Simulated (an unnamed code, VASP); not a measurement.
## Two plane-wave programs on SiC

```xyz
2
Lattice="0.0000 2.1763 2.1763 2.1763 0.0000 2.1763 2.1763 2.1763 0.0000" Properties=species:S:1:pos:R:3 pbc="T T T"
Si    0.0000    0.0000    0.0000
C     1.0881    1.0881    1.0881
```

Alike in both runs: functional r2SCAN; dispersion rVV10; k mesh 10 × 10 × 10; occupations gaussian, width 0.02 eV; no spin polarisation.

The unnamed code relaxed the structure, and its values are those at the end. VASP's run is a single point on that final structure, the one shown.

```csv
,VASP,unnamed code
version,VASP 6.6.1,unnamed code
potentials or method,"VASP PAW PBE potentials, release 64 (Si, C)","scalar-relativistic, plane waves, PAW"
plane-wave cutoff (eV),660,500
valence electrons in the cell,8,8
```

The unnamed code gave:

```
gap on the k mesh at the Fermi level (eV) : 1.68
least direct gap on the mesh (eV)         : 5.03
pressure (GPa)                            : 0.0
```

Task: Which values does VASP return?

Result: gap on the k mesh at the Fermi level (eV): 1.69; least direct gap on the mesh (eV): 5.04; pressure (GPa): -0.4.

VASP's potentials were made for PBE, not for r2SCAN.

Time and hardware:

- unnamed code: 4.5 s of wall time on 4 threads of an Arm Neoverse V2, started by `dft run input.yaml --threads 4 --pin off --max-ram 11264MiB --backend cpu --events-out ev --progress --plain --runs-dir out`.

Each time is that of a single run on a host shared with other jobs, which can slow it. The unnamed code's time covers its whole relaxation, of 4 steps. The unnamed code was a development build. These times show the scale of the cost.
